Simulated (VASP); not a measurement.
Cd3SeS2, 12 atoms in the cell. The typed cell holds 12 atoms: a = 4.258 Å, b = 4.257 Å, c = 20.817 Å, α = 89.99°, β = 90.03°, γ = 119.99°. 

* Program: VASP 6.6.1
* Task: single point
* Functional: PBE
* Potentials or basis: VASP PAW PBE potentials, release 64 (Cd, Se, S)
* Cutoff: 520 eV
* k mesh: 6 × 6 × 1
* Occupations: gaussian, width 0.1 eV
* Spin: no spin polarisation
* Dipole correction: no
* Further INCAR settings: ALGO = Normal; EDIFF = 1e-07; NBANDS = 66

Potentials or basis: VASP PAW PBE potentials, release 64 (Cd, Se, S).

Command:

```sh
$ cat potpaw_PBE.64/Cd/POTCAR potpaw_PBE.64/Se/POTCAR potpaw_PBE.64/S/POTCAR > POTCAR
$ mpirun -np 1 vasp_std > vasp.out
```

Hardware: 1 thread of Intel Xeon 8481C (shared host).

Task: Estimate the wall time of this run.

Result: It took 10 min on 1 thread of Intel Xeon 8481C, with other jobs on the host, peak memory 0.63 GiB. Counts: scf iterations 17, k points 20.
